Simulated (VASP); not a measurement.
# Zr (P6_3/mmc) in VASP: single point with PBEsol

Aim: the single point of Zr with PBEsol.

Program: VASP 6.6.1. These are calculated values, not measurements. Logs are shortened: lines on timing, memory, paths and dates and some standing lists are left out, and cuts for length are marked.

**1. The cell of the first run**

It takes space group P6_3/mmc (No. 194, hexagonal). The conventional cell has a = 3.184 Å, b = 3.184 Å, c = 5.118 Å, α = 90.00°, β = 90.00°, γ = 120.00°. Within 4.1 Å of Zr (site symmetry -6m2) lie 12 Zr at 3.15 to 3.18 Å.

**2. Single point, PBEsol**

The input, INCAR:

```
PREC = Accurate
ENCUT = 500
EDIFF = 1E-6
ISMEAR = 0
SIGMA = 0.1
LREAL = False
LASPH = True
NELM = 120
ALGO = Normal
ISIF = 2
LWAVE = False
LCHARG = True
GGA = PS
LELF = True
LVHAR = True
NBANDS = 19
GGA_COMPAT = False
```

The input, KPOINTS:

```
Automatic mesh
0
Gamma
  15 15 8
```

The input, POSCAR:

```
Zr
1.0
    3.1839134995      0.0000000000      0.0000000000
   -1.5919567497      2.7573499740      0.0000000000
    0.0000000000      0.0000000000      5.1178120164
Zr
2
Direct
    0.3333333333      0.6666666667      0.2500000000
    0.6666666667      0.3333333333      0.7500000000
```

Potentials or basis: VASP PAW PBE potentials, release 64 (Zr_sv).

Launch:

```console
cat potpaw_PBE.64/Zr_sv/POTCAR > POTCAR
mpirun -np 1 vasp_std > vasp.out
```

OUTCAR:

```text
PREC = Accurate
   ENCUT = 500
   EDIFF = 1E-6
   ISMEAR = 0
   LREAL = False
   LASPH = True
   NELM = 120
   ISIF = 2
   GGA = PS

 ion  position               nearest neighbor table
   1  0.333  0.667  0.250-   2 3.15   2 3.15   2 3.15   2 3.15   2 3.15   2 3.15
   2  0.667  0.333  0.750-   1 3.15   1 3.15   1 3.15   1 3.15   1 3.15   1 3.15

  LATTYP: Found a hexagonal cell.
 ALAT       =     3.1839134995
 C/A-ratio  =     1.6073966888

  Lattice vectors:

 A1 = (   3.1839134995,   0.0000000000,   0.0000000000)
 A2 = (  -1.5919567497,   2.7573499740,   0.0000000000)
 A3 = (   0.0000000000,   0.0000000000,   5.1178120164)

Analysis of symmetry for initial positions (statically):
=====================================================================
 Subroutine PRICEL returns:
 Original cell was already a primitive cell.

 Routine SETGRP: Setting up the symmetry group for a
 hexagonal supercell.

 Subroutine GETGRP returns: Found 24 space group operations
 (whereof 12 operations were pure point group operations)
 out of a pool of 24 trial point group operations.

The static configuration has the point symmetry D_3d.
 The point group associated with its full space group is D_6h.

Analysis of symmetry for dynamics (positions and initial velocities):
=====================================================================
 Subroutine PRICEL returns:
 Original cell was already a primitive cell.

 Routine SETGRP: Setting up the symmetry group for a
 hexagonal supercell.

 Subroutine GETGRP returns: Found 24 space group operations
 (whereof 12 operations were pure point group operations)
 out of a pool of 24 trial point group operations.

The dynamic configuration has the point symmetry D_3d.
 The point group associated with its full space group is D_6h.

 Subroutine INISYM returns: Found 24 space group operations
 (whereof 12 operations are pure point group operations),
 and found     1 'primitive' translations

----------------------------------------------------------------------------------------

                                     Primitive cell

  volume of cell :      44.9301

  direct lattice vectors                    reciprocal lattice vectors
     3.183913500  0.000000000  0.000000000     0.314078884  0.181333528  0.000000000
    -1.591956750  2.757349974  0.000000000     0.000000000  0.362667057  0.000000000
     0.000000000  0.000000000  5.117812016     0.000000000  0.000000000  0.195396001

  length of vectors
     3.183913500  3.183913499  5.117812016     0.362667057  0.362667057  0.195396001

  position of ions in fractional coordinates (direct lattice)
     0.333333333  0.666666667  0.250000000
     0.666666667  0.333333333  0.750000000

  ion indices of the primitive-cell ions
   primitive index   ion index
                 1           1
                 2           2

----------------------------------------------------------------------------------------

 KPOINTS: Automatic mesh

Automatic generation of k-mesh.
 Grid dimensions read from file:
 generate k-points for:   15   15    8

 Generating k-lattice:

  Cartesian coordinates                     Fractional coordinates (reciprocal lattice)
     0.020938592  0.012088902  0.000000000     0.066666667  0.000000000  0.000000000
     0.000000000  0.024177804  0.000000000     0.000000000  0.066666667  0.000000000
     0.000000000  0.000000000  0.024424500     0.000000000  0.000000000  0.125000000

  Length of vectors
     0.024177804  0.024177804  0.024424500

  Shift w.r.t. Gamma in fractional coordinates (k-lattice)
     0.000000000  0.000000000  0.000000000

 Subroutine IBZKPT returns following result:
 ===========================================

 Found    135 irreducible k-points:

 Following reciprocal coordinates:
            Coordinates               Weight
  0.000000  0.000000  0.000000      1.000000
  0.066667 -0.000000  0.000000      6.000000
  0.133333  0.000000  0.000000      6.000000
  0.200000  0.000000  0.000000      6.000000
  0.266667  0.000000  0.000000      6.000000
  0.333333  0.000000  0.000000      6.000000
[... 16 lines left out ...]
  0.333333  0.200000  0.000000     12.000000
  0.400000  0.200000  0.000000      6.000000
 [... further k-points ...]
   k-points           NKPTS =    135   k-points in BZ     NKDIM =    135   number of bands    NBANDS=     19
   number of dos      NEDOS =    301   number of ions     NIONS =      2
   total plane-waves  NPLWV =  23040
   dimension x,y,z NGX =    24 NGY =   24 NGZ =   40
   dimension x,y,z NGXF=    48 NGYF=   48 NGZF=   80
   ions per type =               2
   NGX,Y,Z   is equivalent  to a cutoff of  12.53, 12.53, 12.99 a.u.
   NGXF,Y,Z  is equivalent  to a cutoff of  25.06, 25.06, 25.99 a.u.
 SYSTEM =  unknown system
   PREC   = accura    normal or accurate (medium, high low for compatibility)
   ISTART =      0    job   : 0-new  1-cont  2-samecut
   ICHARG =      2    charge: 1-file 2-atom 10-const
   ISPIN  =      1    spin polarized calculation?
   LNONCOLLINEAR =      F non collinear calculations
   LSORBIT =      F    spin-orbit coupling
   LASPH  =      T    aspherical Exc in radial PAW
   ENCUT  =  500.0 eV  36.75 Ry    6.06 a.u.   5.81  5.81  9.33*2*pi/ulx,y,z
   NELM   =    120;   NELMIN=  2; NELMDL= -5     # of ELM steps
   EDIFF  = 0.1E-05   stopping-criterion for ELM
   LREAL  =      F    real-space projection
   EDIFFG = 0.1E-04   stopping-criterion for IOM
   NSW    =      0    number of steps for IOM
   IBRION =     -1    ionic relax: 0-MD 1-quasi-New 2-CG
   NFREE  =      0    steps in history (QN), initial steepest desc. (CG)
   ISIF   =      2    stress and relaxation
   ISYM   =      2    0-nonsym 1-usesym 2-fastsym
   POTIM  = 0.5000    time-step for ionic-motion
   TEBEG  =    0.0;   TEEND  =   0.0 temperature during run
   PSTRESS=    0.0 pullay stress
   NELECT =      24.0000    total number of electrons
   NUPDOWN=      -1.0000    fix difference up-down
   EMIN   =  10.00;   EMAX   =-10.00  energy-range for DOS
   EFERMI =   0.00;   METHOD = LEGACY
   ISMEAR =     0;   SIGMA  =   0.10  broadening in eV -4-tet -1-fermi 0-gaus
   EFERMI_NEDOS =   21; number of points for ismear=-14 and -15
   IALGO  =     38    algorithm
   IMIX   =      4    mixing-type and parameters
     AMIX     =   0.40;   BMIX     =  1.00
     AMIX_MAG =   1.60;   BMIX_MAG =  1.00
  volume/ion in A,a.u.               =      22.47       151.60
  Fermi-wavevector in a.u.,A,eV,Ry     =   1.328310  2.510142 24.006218  1.764407
  Thomas-Fermi vector in A             =   2.457557
   LORBIT       =      0    0 simple, 1 ext, 2 COOP (PROOUT), +10 PAW based schemes
   GGA     = PS    functional components
   LHFCALC =     F    Hartree Fock is set to
   AEXX    =    0.0000 exact exchange contribution
   IVDW    =     0    specifies the selected vdW correction
   LEPSILON=     F    determine dielectric tensor
   LRPA    =     F    only Hartree local field effects (RPA)
 non-spin polarized calculation
 Gauss-broadening in eV      SIGMA  =   0.10
  energy-cutoff  :      500.00
  volume of cell :       44.93
 maximum number of plane-waves:      1170
 NGX is ok and might be reduce to    24

 number of electron      24.0000000 magnetization

 Free energy of the ion-electron system (eV)
  ---------------------------------------------------
  ext. energy  EPLUGINS =         0.00000000
  ---------------------------------------------------
  free energy    TOTEN  =       -18.16757120 eV

  energy without entropy =      -18.15734790  energy(sigma->0) =      -18.16245955

 E-fermi :   9.2841     XC(G=0): -11.3664

 val. band max:        9.2717914004   @ k =   0.1333   0.0000   0.3750
 cond. band min:       9.2842157330   @ k =   0.3333   0.3333   0.5000
 fundamental gap:      0.0124243327
 Fermi energy:         9.2840876274

 k-point     1 :       0.0000    0.0000    0.0000
  band No.  band energies     occupation
      1     -39.3986      2.00000
      2     -39.2237      2.00000
      3     -18.0095      2.00000
      4     -17.0268      2.00000
      5     -17.0268      2.00000
      6     -16.8897      2.00000
[... 11 lines left out ...]
     18      11.5303      0.00000
     19      13.8941      0.00000

 k-point     2 :       0.0667   -0.0000    0.0000
  band No.  band energies     occupation
      1     -39.3925      2.00000
      2     -39.2210      2.00000
      3     -17.9941      2.00000
      4     -17.0623      2.00000
      5     -17.0383      2.00000
      6     -16.9119      2.00000
[... 11 lines left out ...]
     18      11.4123      0.00000
     19      13.9815      0.00000

 k-point     3 :       0.1333    0.0000    0.0000
  band No.  band energies     occupation
      1     -39.3753      2.00000
      2     -39.2136      2.00000
      3     -17.9493      2.00000
      4     -17.1626      2.00000
      5     -17.0699      2.00000
      6     -17.0140      2.00000
[... 11 lines left out ...]
     18      11.3082      0.00000
     19      14.1815      0.00000

 k-point     4 :       0.2000    0.0000    0.0000
  band No.  band energies     occupation
      1     -39.3491      2.00000
      2     -39.2032      2.00000
      3     -17.8790      2.00000
      4     -17.3098      2.00000
      5     -17.1593      2.00000
      6     -17.1146      2.00000
[... 407 lines left out ...]
     18      14.3148      0.00000
     19      15.0724      0.00000

 k-point    23 :       0.3333    0.2000    0.0000
  band No.  band energies     occupation
      1     -39.2282      2.00000
      2     -39.1811      2.00000
      3     -17.7269      2.00000
      4     -17.5729      2.00000
      5     -17.4868      2.00000
      6     -17.3824      2.00000
[... 11 lines left out ...]
     18      14.2875      0.00000
     19      15.8030      0.00000

 k-point    24 :       0.4000    0.2000    0.0000
  band No.  band energies     occupation
      1     -39.2188      2.00000
      2     -39.1833      2.00000
      3     -17.7514      2.00000
      4     -17.5680      2.00000
      5     -17.4455      2.00000
      6     -17.4167      2.00000
[... 11 lines left out ...]
     18      14.2774      0.00000
     19      16.0038      0.00000

 [... further k-points ...]

------------------------ aborting loop because EDIFF is reached ----------------------------------------

  FORCE on cell =-STRESS in cart. coord.  units (eV):
  Direction    XX          YY          ZZ          XY          YZ          ZX
  --------------------------------------------------------------------------------------
  -------------------------------------------------------------------------------------
  Total        0.0123657      0.0123657      0.0156923      0.0000000     -0.0000000      0.0000000
  in kB        0.4409526      0.4409526      0.5595763      0.0000000     -0.0000000      0.0000000
  external PRESSURE =       0.4804938 kB  Pullay stress =       0.0000000 kB

 VOLUME and BASIS-vectors are now :
 -----------------------------------------------------------------------------
  energy-cutoff  :      500.00
  volume of cell :       44.93
      direct lattice vectors                 reciprocal lattice vectors
     3.183913500  0.000000000  0.000000000     0.314078884  0.181333528  0.000000000
    -1.591956750  2.757349974  0.000000000     0.000000000  0.362667057  0.000000000
     0.000000000  0.000000000  5.117812016     0.000000000  0.000000000  0.195396001

 POSITION                                       TOTAL-FORCE (eV/Angst)
 -----------------------------------------------------------------------------------
     -0.00000      1.83823      1.27945         0.000000      0.000000      0.000000
      1.59196      0.91912      3.83836         0.000000     -0.000000      0.000000
 -----------------------------------------------------------------------------------
    total drift:                               -0.000000      0.000000     -0.000000

  FREE ENERGIE OF THE ION-ELECTRON SYSTEM (eV)
  ---------------------------------------------------
  free  energy   TOTEN  =       -18.1675711962 eV

  energy  without entropy=      -18.1573479023  energy(sigma->0) =      -18.16245955
```

Run time: 2.2 min. Hardware: 1 thread of Intel Xeon (Emerald Rapids), shared host; peak memory 0.22 GiB.

What came out:

```
Free energy            : -18.1676 eV
Pressure               : 0.0 GPa
Band gap on the k mesh : zero (bands 12 and 13 overlap by 1.31 eV)
```

Levels at points of the mesh, in eV from the Fermi level:
```
           k point  band 8  band 9  band 10  band 11  band 12  band 13  band 14  band 15  band 16  band 17
(0.00, 0.00, 0.00)  -26.16   -5.75    -3.16     0.86     0.86     0.93     1.23     1.57     1.57     2.25
(0.00, 0.00, 0.50)  -26.24   -4.02    -4.02    -0.02    -0.02     0.78     0.78     0.78     0.78     4.09
```

Caveat: the PAW data sets were made with another functional, which shifts forces and pressure a little.
